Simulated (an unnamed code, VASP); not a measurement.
**One calculation of MoS2, two programs**

```xyz
3
Lattice="3.2262 0.0000 0.0000 -1.6131 2.7940 0.0000 0.0000 0.0000 6.2738" Properties=species:S:1:pos:R:3 pbc="T T T"
Mo    0.0000    0.0000    3.1369
S     0.0000    1.8627    1.5897
S     1.6131    0.9313    4.6840
```

Alike in both runs: functional r2SCAN; k mesh 18 × 18 × 8; occupations gaussian, width 0.1 eV; no spin polarisation.

The unnamed code relaxed the structure, and its values are those at the end. VASP's run is a single point on that final structure, the one shown.

```csv
,VASP,unnamed code
version,VASP 6.6.1,unnamed code
potentials or method,"VASP PAW PBE potentials, release 64 (Mo_sv, S)","scalar-relativistic, plane waves, PAW"
plane-wave cutoff (eV),520,500
valence electrons in the cell,26,26
```

|  | VASP | unnamed code | unnamed code less VASP |
| --- | --- | --- | --- |
| gap on the k mesh at the Fermi level (eV) | none | none | - |
| pressure (GPa) | 0.0 | 0.0 | -0.04 |

VASP's potentials were made for PBE, not for r2SCAN. A gap of «none» marks a metal or a gap that the smearing closes. The functional is the same, so the differences come from potentials, cutoffs and numerics.

Time and hardware:

- unnamed code: 173 s of wall time on 1 thread of an Arm Neoverse V1, started by `dft run input.yaml --threads 1 --pin off --max-ram 2560MiB --backend cpu --events-out ev --progress --plain --runs-dir out`.

Each run was timed once on a host shared with other jobs, which can slow it. The unnamed code's time covers its whole relaxation, of 5 steps. The unnamed code was a development build. These times show the scale of the cost.
